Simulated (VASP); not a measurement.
## MgZnO2: single point with PBEsol

Crystal: MgZnO2.

```xyz
4
Lattice="3.3019 0.0000 0.0000 -1.6510 2.8596 0.0000 0.0000 0.0000 5.0520" Properties=species:S:1:pos:R:3 pbc="T T T"
Zn    1.6510    0.9532    2.4359
O     0.0000    1.9064    1.8748
O     1.6510    0.9532    4.4172
Mg    0.0000    1.9064    4.9284
```

```
Program             : VASP 6.6.1
Task                : single point
Functional          : PBEsol
Potentials or basis : VASP PAW PBE potentials, release 64 (Zn, O, Mg)
Cutoff              : 520 eV
k mesh              : 6 × 6 × 4
Occupations         : fermi-dirac, width 0.05 eV
Spin                : no spin polarisation
```

```
Pressure               : -1.0 GPa
Largest force          : 0.067 eV/Å
Band gap on the k mesh : 1.69 eV
```

Forces on the atoms (eV/Å):
```
Zn   0.000  0.000 -0.018
O    0.000  0.000 -0.058
O    0.000  0.000  0.067
Mg   0.000  0.000  0.009
```

Stress tensor (GPa, compression positive):
```
-1.73  0.00  0.00
 0.00 -1.73  0.00
 0.00  0.00  0.38
```

Levels at points of the mesh, in eV from the valence-band top:
```
           k point  band 10  band 11  band 12  band 13  band 14  band 15  band 16  band 17
(0.00, 0.00, 0.00)    -1.35    -0.16     0.00     0.00     1.69     6.64     9.08    12.94
(0.50, 0.00, 0.00)    -2.50    -2.05    -1.23    -0.81     6.41     7.11     7.88     9.73
(0.00, 0.00, 0.50)    -1.24    -1.24    -0.06    -0.06     3.87     5.00    11.35    11.53
(0.50, 0.00, 0.50)    -1.74    -1.59    -1.11    -0.65     6.04     6.46     8.64     9.96
```

It took 65 s on 1 thread of Intel Xeon 8481C (shared host), peak memory 0.19 GiB.

Caveat: the PAW data sets were made with another functional, which shifts forces and pressure a little.
